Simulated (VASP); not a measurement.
Write the native input for VASP 6.6.1 that does the following.

| Item | Value |
| --- | --- |
| Task | single point |
| Functional | LDA |
| Potentials or basis | VASP PAW LDA potentials, release 64 (La, Ti_sv, O_h) |
| Cutoff | 1340 eV |
| k mesh | 5 × 5 × 5 |
| Occupations | gaussian, width 0.05 eV |
| Spin | collinear spin, zero start |
| Starting moments | [0.0, 0.0, 0.0, 0.0, 0.0] μB |
| Fixed moment | 0 μB |
| Hubbard terms | Ti d U = 5.0 eV |
| Dipole correction | no |
| Further INCAR settings | ALGO = Normal; EDIFF = 1e-06; NBANDS = 32 |

The structure of LaTiO3 lies in POSCAR:

```
LaTiO3
1.0
    3.9200046000      0.0000000000      0.0000000000
    0.0000000000      3.9200046000      0.0000000000
    0.0000000000      0.0000000000      3.9200046000
La Ti O
1 1 3
Direct
    0.0000000000      0.0000000000      0.0000000000
    0.5000000000      0.5000000000      0.5000000000
    0.0000000000      0.5000000000      0.5000000000
    0.5000000000      0.5000000000      0.0000000000
    0.5000000000      0.0000000000      0.5000000000
```

The input as run:

INCAR

```
SYSTEM = LaTiO3
ALGO = Normal
EDIFF = 1E-6
ENCUT = 1340
GGA = CA
GGA_COMPAT = .False.
ISIF = 2
ISMEAR = 0
ISPIN = 2
LASPH = .True.
LCHARG = .False.
LDAU = .True.
LDAUJ = 0 0 0
LDAUL = -1 2 -1
LDAUPRINT = 1
LDAUTYPE = 2
LDAUU = 0 5 0
LMAXMIX = 6
LORBIT = 11
LREAL = .False.
LWAVE = .False.
MAGMOM = 0 0 0 0 0
NBANDS = 32
NELM = 200
NUPDOWN = 0.0
PREC = Accurate
SIGMA = 0.05
```

KPOINTS

```
k-points
0
Gamma
  5 5 5
  0 0 0
```

Potentials or basis: VASP PAW LDA potentials, release 64 (La, Ti_sv, O_h).

Launch:

```sh
$ cat potpaw_LDA.64/La/POTCAR potpaw_LDA.64/Ti_sv/POTCAR potpaw_LDA.64/O_h/POTCAR > POTCAR
$ mpirun -np 1 vasp_std > vasp.out
```

Results of the run:

| Item | Value |
| --- | --- |
| Pressure | -1.3 GPa |
| Net moment | 0.00 μB per cell |
| Valence electrons inside the program's atomic spheres | La 8.48; Ti 10.34; O 3.37 |

Caveat: the total moment is fixed, so each spin has its own Fermi level.

Wall time 2.3 min on 1 thread of Intel(R) Xeon(R) Platinum 8375C CPU @ 2.90GHz (Ice Lake), on a shared host, peak memory 0.39 GiB.
